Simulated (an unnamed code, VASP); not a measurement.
BWO4 in VASP and in the unnamed code

```
B W O
1.0
     3.31158    0.00000    0.00000
     0.00000    3.31158    0.00000
     0.00000    0.00000    4.72220
B W O
1 1 4
Direct
  0.50000 0.50000 0.50000
  0.00000 0.00000 0.00000
  0.50000 0.00000 0.25744
  0.00000 0.50000 0.74256
  0.50000 0.00000 0.74256
  0.00000 0.50000 0.25744
```

Alike in both runs: functional PBE; k mesh 12 × 12 × 8; occupations gaussian, width 0.1 eV; no spin polarisation.

The unnamed code relaxed the structure, and its values are those at the end. VASP's run is a single point on that final structure, the one shown.

```csv
,VASP,unnamed code
version,VASP 6.6.1,unnamed code
potentials or method,"VASP PAW PBE potentials, release 64 (B_h, W_sv, O_h)","scalar-relativistic, plane waves, PAW"
plane-wave cutoff (eV),1340,420
valence electrons in the cell,41,41
```

VASP gave:

```
gap on the k mesh at the Fermi level (eV) : none
pressure (GPa)                            : 1.1
rms of the force components (eV/Å)        : 0.052
```

**Question.** Which values does the unnamed code return?

**Answer.** gap on the k mesh at the Fermi level (eV): none; pressure (GPa): 0.0; rms of the force components (eV/Å): 0.002.

A gap of «none» marks a metal or a gap that the smearing closes.

Neither program's run includes spin-orbit coupling.

Run times:

|  | VASP | unnamed code |
| --- | --- | --- |
| wall time | not given | 39 s |
| run on | 1 core | 1 thread |
| processor | AMD EPYC 9R45 (Zen 5) | Arm Neoverse V2 |
| launch command | `mpirun -np 1 vasp_std > vasp.out` | `dft run input.yaml --threads 1 --pin off --max-ram 2048MiB --backend cpu --events-out ev --progress --plain --runs-dir out` |

Each time is that of a single run on a shared host, so it is rough. The unnamed code's time covers its whole relaxation, of 4 steps. The unnamed code was a development build. These times show the scale of the cost.
